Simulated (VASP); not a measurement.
Li: single point with LDA

The system is Li.

```xyz
1
Lattice="0.0000 1.8150 1.8150 1.8150 0.0000 1.8150 1.8150 1.8150 0.0000" Properties=species:S:1:pos:R:3 pbc="T T T"
Li    0.0000    0.0000    0.0000
```

This isn't the form of Li at room conditions, which is bcc.

| Item | Value |
| --- | --- |
| Program | VASP 6.6.1 |
| Task | single point |
| Functional | LDA |
| Potentials or basis | VASP PAW LDA potentials, release 64 (Li_sv) |
| Cutoff | 750 eV |
| k mesh | 18 × 18 × 18 |
| Occupations | gaussian, width 0.1 eV |
| Spin | no spin polarisation |

The pressure is 14.7 GPa and the band gap on the k mesh is zero (an odd number of electrons rules out a gap without spin polarisation).

Levels at points of the mesh, in eV from the Fermi level:
```tsv
k point	band 1	band 2	band 3	band 4	band 5
(0.00, 0.00, 0.00)	-44.90	-3.94	20.47	20.47	20.47
(0.50, 0.00, 0.00)	-44.76	-0.32	5.26	17.96	17.96
(0.50, 0.50, 0.00)	-44.72	1.93	7.09	11.84	11.84
```

Wall time 19 s on 1 thread of Intel(R) Xeon(R) Processor (Emerald Rapids) (shared host), peak memory 0.13 GiB.

Caveat: the cell stands under pressure.
